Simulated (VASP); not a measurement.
**GaN: single point with HSE06**

The system is GaN, a slab with vacuum.

```
Ga N
1.0
     3.17405    0.00000    0.00000
    -1.58703    2.74881    0.00000
     0.00000    0.00000   21.34000
Ga N
1 1
Direct
  0.33333 0.66667 0.64740
  0.00000 0.00000 0.64790
```

```yaml
Program: VASP 6.6.1
Task: single point
Functional: HSE06
Potentials_or_basis: VASP PAW PBE potentials, release 64 (Ga_d, N)
Cutoff: 520 eV
k_mesh: 6 × 6 × 1
Occupations: gaussian, width 0.04 eV
Spin: no spin polarisation
```

- Largest force: 0.052 eV/Å
- Band gap on the k mesh: 3.61 eV (least direct gap 3.79 eV)

Forces on the atoms (eV/Å):
```
Ga   0.000  0.000  0.052
N    0.000  0.000 -0.052
```

Levels at points of the mesh, in eV from the valence-band top:
```csv
k point,band 5,band 6,band 7,band 8,band 9,band 10,band 11,band 12,band 13,band 14
"(0.00, 0.00, 0.00)",-15.11,-14.15,-2.85,-0.19,-0.19,3.61,5.64,5.76,6.38,6.63
"(0.50, 0.00, 0.00)",-15.03,-12.73,-6.50,-2.17,-0.37,6.08,6.94,9.61,10.32,10.50
```

It took 33 min on 1 thread of Oxide Virtual Turin-like Processor, with other jobs on the host, peak memory 0.39 GiB.

Caveat: the PAW data sets were made with another functional, which shifts forces and pressure a little.
